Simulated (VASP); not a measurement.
# TaSe4 (I-43m) in VASP: notebook

The runs below take TaSe4 through single point, with PBE.

Everything below comes from runs of VASP 6.6.1. Logs are shortened: lines on timing, memory, paths and dates and some standing lists are left out, and cuts for length are marked.

## 1. The cell of the first run

The structure is cubic, space group I-43m (No. 217). Conventional cell: a = 7.021 Å, b = 7.021 Å, c = 7.021 Å, α = 90.00°, β = 90.00°, γ = 90.00°. Ta (site symmetry -43m) has 4 Se at 1.54 Å within 2.1 Å. Within 2.1 Å of Se (site symmetry 3m) lie 1 Ta at 1.54 Å.

The cell was generated, and may not be a known phase.

## 2. Single point, PBE, collinear spin

INCAR reads:

```
SYSTEM = TaSe4
PREC = Accurate
ENCUT = 500
EDIFF = 1E-6
ISMEAR = 0
SIGMA = 0.1
LREAL = .False.
LASPH = .True.
NELM = 200
ALGO = Normal
ISIF = 2
LWAVE = .False.
LCHARG = .False.
ISPIN = 2
MAGMOM = 1 0 0 0 0
LORBIT = 11
LMAXMIX = 4
GGA = PE
NBANDS = 30
GGA_COMPAT = .False.
```

KPOINTS reads:

```
Automatic mesh
0
Gamma
  4 4 4
  0 0 0
```

POSCAR reads:

```
TaSe4
1.0
   -3.5104818400      3.5104818400      3.5104818400
    3.5104818400     -3.5104818400      3.5104818400
    3.5104818400      3.5104818400     -3.5104818400
Ta Se
1 4
Direct
    0.0000000000      0.0000000000      0.0000000000
    0.0000000000      0.0000000000      0.7463128600
    0.7463128600      0.0000000000      0.0000000000
    0.0000000000      0.7463128600      0.0000000000
    0.2536871400      0.2536871400      0.2536871400
```

Potentials or basis: VASP PAW PBE potentials, release 64 (Ta_pv, Se).

Command:

```
$ cat potpaw_PBE.64/Ta_pv/POTCAR potpaw_PBE.64/Se/POTCAR > POTCAR
$ mpirun -np 1 vasp_std > vasp.out
```

OUTCAR:

```text
SYSTEM = TaSe4
   PREC = Accurate
   ENCUT = 500
   EDIFF = 1E-6
   ISMEAR = 0
   LREAL = .False.
   LASPH = .True.
   NELM = 200
   ISIF = 2
   ISPIN = 2
   LORBIT = 11
   GGA = PE

 ion  position               nearest neighbor table
   1  0.000  0.000  0.000-   2 1.54   3 1.54   4 1.54   5 1.54
   2  0.000  0.000  0.746-   1 1.54   5 2.52   3 2.52   4 2.52
   3  0.746  0.000  0.000-   1 1.54   5 2.52   2 2.52   4 2.52
   4  0.000  0.746  0.000-   1 1.54   5 2.52   2 2.52   3 2.52
   5  0.254  0.254  0.254-   1 1.54   2 2.52   4 2.52   3 2.52

 -----------------------------------------------------------------------------
|                                                                             |
|           W    W    AA    RRRRR   N    N  II  N    N   GGGG   !!!           |
|           W    W   A  A   R    R  NN   N  II  NN   N  G    G  !!!           |
|           W    W  A    A  R    R  N N  N  II  N N  N  G       !!!           |
|           W WW W  AAAAAA  RRRRR   N  N N  II  N  N N  G  GGG   !            |
|           WW  WW  A    A  R   R   N   NN  II  N   NN  G    G                |
|           W    W  A    A  R    R  N    N  II  N    N   GGGG   !!!           |
|                                                                             |
|     The distance between some ions is very small. Please check the          |
|     nearest-neighbor list in the OUTCAR file.                               |
|     I HOPE YOU KNOW WHAT YOU ARE DOING!                                     |
|                                                                             |
 -----------------------------------------------------------------------------

  LATTYP: Found a body centered cubic cell.
 ALAT       =     7.0209636800

  Lattice vectors:

 A1 = (  -3.5104818400,   3.5104818400,   3.5104818400)
 A2 = (   3.5104818400,  -3.5104818400,   3.5104818400)
 A3 = (   3.5104818400,   3.5104818400,  -3.5104818400)

Analysis of symmetry for initial positions (statically):
=====================================================================
 Subroutine PRICEL returns:
 Original cell was already a primitive cell.

 Routine SETGRP: Setting up the symmetry group for a
 body centered cubic supercell.

 Subroutine GETGRP returns: Found 24 space group operations
 (whereof 24 operations were pure point group operations)
 out of a pool of 48 trial point group operations.

The static configuration has the point symmetry T_d .

Analysis of symmetry for dynamics (positions and initial velocities):
=====================================================================
 Subroutine PRICEL returns:
 Original cell was already a primitive cell.

 Routine SETGRP: Setting up the symmetry group for a
 body centered cubic supercell.
[... 148 lines left out ...]

 Free energy of the ion-electron system (eV)
  ---------------------------------------------------
  ext. energy  EPLUGINS =         0.00000000
  ---------------------------------------------------
  free energy    TOTEN  =        60.08885935 eV

  energy without entropy =       60.14776366  energy(sigma->0) =       60.11831151

 E-fermi :   0.6066     XC(G=0):  -7.0226

 val. band max:        0.5961135696   @ k =   0.5000   0.0000   0.0000
 cond. band min:       0.6171748970   @ k =   0.5000   0.5000   0.2500
 fundamental gap:      0.0210613274
 Fermi energy:         0.6065807297

 spin component 1

 k-point     1 :       0.0000    0.0000    0.0000
  band No.  band energies     occupation
      1     -39.3284      1.00000
      2     -39.3284      1.00000
      3     -39.3284      1.00000
      4     -13.6385      1.00000
      5     -11.4066      1.00000
      6     -11.4066      1.00000
[... 245 lines left out ...]
     28       8.5230      0.00000
     29       9.6877      0.00000
 Fermi energy:         0.6065807297

 spin component 2

 k-point     1 :       0.0000    0.0000    0.0000
  band No.  band energies     occupation
      1     -39.1489      1.00000
      2     -39.1489      1.00000
      3     -39.1489      1.00000
      4     -13.1797      1.00000
      5     -10.9532      1.00000
      6     -10.9532      1.00000
[... 245 lines left out ...]
     28       8.8988      0.00000
     29       9.9740      0.00000
 [bands above 29 left out]

------------------------ aborting loop because EDIFF is reached ----------------------------------------

  FORCE on cell =-STRESS in cart. coord.  units (eV):
  Direction    XX          YY          ZZ          XY          YZ          ZX
  --------------------------------------------------------------------------------------
  -------------------------------------------------------------------------------------
  Total      161.0778225    161.0778225    161.0778225      0.0000000     -0.0000000     -0.0000000
  in kB     1491.3725629   1491.3725629   1491.3725629      0.0000000     -0.0000000     -0.0000000
  external PRESSURE =    1491.3725629 kB  Pullay stress =       0.0000000 kB

 VOLUME and BASIS-vectors are now :
 -----------------------------------------------------------------------------
  energy-cutoff  :      500.00
  volume of cell :      173.05
      direct lattice vectors                 reciprocal lattice vectors
    -3.510481840  3.510481840  3.510481840     0.000000000  0.142430590  0.142430590
     3.510481840 -3.510481840  3.510481840     0.142430590  0.000000000  0.142430590
     3.510481840  3.510481840 -3.510481840     0.142430590  0.142430590  0.000000000

 POSITION                                       TOTAL-FORCE (eV/Angst)
 -----------------------------------------------------------------------------------
      0.00000      0.00000      0.00000         0.000000      0.000000     -0.000000
      2.61992      2.61992     -2.61992       -45.687492    -45.687492     45.687492
     -2.61992      2.61992      2.61992        45.687492    -45.687492    -45.687492
      2.61992     -2.61992      2.61992       -45.687492     45.687492    -45.687492
      0.89056      0.89056      0.89056        45.687492     45.687492     45.687492
 -----------------------------------------------------------------------------------
    total drift:                                0.000003      0.000003      0.000005

  FREE ENERGIE OF THE ION-ELECTRON SYSTEM (eV)
  ---------------------------------------------------
  free  energy   TOTEN  =        60.0888593511 eV

  energy  without entropy=       60.1477636635  energy(sigma->0) =       60.11831151

 total charge

# of ion       s       p       d       tot
------------------------------------------
    1        1.079   6.851   6.782  14.712
    2        1.562   2.760   0.435   4.757
    3        1.562   2.760   0.435   4.757
    4        1.562   2.760   0.435   4.757
    5        1.562   2.760   0.435   4.757
--------------------------------------------------
tot          7.326  17.892   8.520  33.738

 magnetization (x)

# of ion       s       p       d       tot
------------------------------------------
    1        0.008   0.122   0.204   0.334
    2        0.009   0.357   0.011   0.377
    3        0.009   0.357   0.011   0.377
    4        0.009   0.357   0.011   0.377
    5        0.009   0.357   0.011   0.377
--------------------------------------------------
tot          0.043   1.552   0.247   1.842
```

It used 160 s of CPU time on 1 thread of Intel Xeon 8481C, on a shared host.

What came out:

```yaml
Free_energy: 60.0889 eV
Pressure: 149.1 GPa
Largest_force: 79.133 eV/Å
Net_moment: 2.57 μB per cell
Site_moments: Ta +0.33; Se +0.38 μB
Valence_electrons_inside_the_program's_atomic_spheres: Ta 14.71; Se 4.76
```

Forces on the atoms (eV/Å):
```
Ta    0.000   0.000   0.000
Se  -45.687 -45.687  45.687
Se   45.687 -45.687 -45.687
Se  -45.687  45.687 -45.687
Se   45.687  45.687  45.687
```

Levels at points of the mesh, in eV from the Fermi level:
Spin up:
```
           k point  band 15  band 16  band 17  band 18  band 19  band 20  band 21  band 22  band 23  band 24
(0.00, 0.00, 0.00)    -0.98    -0.98    -0.74    -0.74    -0.74     4.20     4.20     4.41     5.88     5.88
(0.50, 0.00, 0.00)    -0.76    -0.56    -0.47    -0.41     0.03     3.09     3.72     4.49     5.38     5.76
(0.50, 0.50, 0.50)    -0.27    -0.27    -0.02    -0.02    -0.02     1.92     1.92     5.35     5.35     5.35
```
Spin down:
| k point | band 12 | band 13 | band 14 | band 15 | band 16 | band 17 | band 18 | band 19 | band 20 | band 21 |
| --- | --- | --- | --- | --- | --- | --- | --- | --- | --- | --- |
| (0.00, 0.00, 0.00) | -6.77 | -1.20 | -0.45 | -0.45 | -0.45 | -0.30 | -0.30 | -0.30 | 4.57 | 4.57 |
| (0.50, 0.00, 0.00) | -6.75 | -1.09 | -0.51 | -0.24 | -0.01 | 0.05 | 0.07 | 0.52 | 3.42 | 4.10 |
| (0.50, 0.50, 0.50) | -7.14 | -1.05 | 0.29 | 0.29 | 0.29 | 0.46 | 0.46 | 0.46 | 2.22 | 2.22 |

Caveat: atoms lie so close that the PAW spheres overlap strongly, which falsifies energies and pressures; the cell stands under pressure; spin-orbit coupling is left out, which moves the levels of the heavy elements; forces of over 1 eV/Å act on the atoms, so gaps and moduli don't describe the material at rest.

## 3. Single point, PBE, collinear spin

This run uses another cell than the first one, of 28.47 Å³/atom.

INCAR reads:

```
SYSTEM = TaSe4
  PREC = Accurate
  ENCUT = 500
  EDIFF = 1E-6
  ISMEAR = 0
  SIGMA = 0.1
  LREAL = .False.
  LASPH = .True.
  NELM = 200
  ALGO = Normal
  ISIF = 2
  LWAVE = .False.
  LCHARG = .True.
  ISPIN = 2
  MAGMOM = 1 0 0 0 0
  LORBIT = 11
  LMAXMIX = 4
  GGA = PE
  LELF = .True.
  LVHAR = .True.
  NBANDS = 30
  GGA_COMPAT = .False.
```

KPOINTS is that of step 2.

POSCAR reads:

```
TaSe4
1.0
   -3.2893250510      3.2893250510      3.2893250510
    3.2893250510     -3.2893250510      3.2893250510
    3.2893250510      3.2893250510     -3.2893250510
Ta Se
1 4
Direct
    0.0000000000      0.0000000000      0.0000000000
    0.0000000000      0.0000000000      0.5707402445
    0.5707402445      0.0000000000      0.0000000000
    0.0000000000      0.5707402445      0.0000000000
    0.4292597555      0.4292597555      0.4292597555
```

Potentials or basis: VASP PAW PBE potentials, release 64 (Ta_pv, Se).

Command:

```
$ cat potpaw_PBE.64/Ta_pv/POTCAR potpaw_PBE.64/Se/POTCAR > POTCAR
$ mpirun -np 1 vasp_std > vasp.out
```

Wall time 91 s (1 thread of Intel Xeon (Emerald Rapids), shared host); peak memory 0.33 GiB.

The run converged. Its results:

* Free energy: -25.4497 eV
* Pressure: 0.1 GPa
* Largest force: 0.022 eV/Å
* Net moment: 0.00 μB per cell
* Valence electrons inside the program's atomic spheres: Ta 8.80; Se 3.76

Forces on the atoms (eV/Å):
```
Ta   0.000  0.000  0.000
Se  -0.012 -0.012  0.012
Se   0.012 -0.012 -0.012
Se  -0.012  0.012 -0.012
Se   0.012  0.012  0.012
```

Levels at points of the mesh, in eV from the Fermi level:
Spin up:
```csv
k point,band 16,band 17,band 18,band 19,band 20,band 21
"(0.00, 0.00, 0.00)",-1.00,-0.54,-0.54,-0.54,2.65,2.65
"(0.50, 0.00, 0.00)",-0.78,-0.60,-0.33,0.74,2.05,2.15
"(0.50, 0.50, 0.50)",-0.02,1.18,1.18,1.18,2.06,2.06
```
Spin down:
| k point | band 15 | band 16 | band 17 | band 18 | band 19 | band 20 | band 21 | band 22 |
| --- | --- | --- | --- | --- | --- | --- | --- | --- |
| (0.00, 0.00, 0.00) | -1.00 | -1.00 | -0.54 | -0.54 | -0.54 | 2.65 | 2.65 | 2.65 |
| (0.50, 0.00, 0.00) | -1.23 | -0.78 | -0.60 | -0.33 | 0.74 | 2.05 | 2.15 | 2.32 |
| (0.50, 0.50, 0.50) | -0.02 | -0.02 | 1.18 | 1.18 | 1.18 | 2.06 | 2.06 | 4.65 |

Caveat: spin-orbit coupling is left out, which moves the levels of the heavy elements.
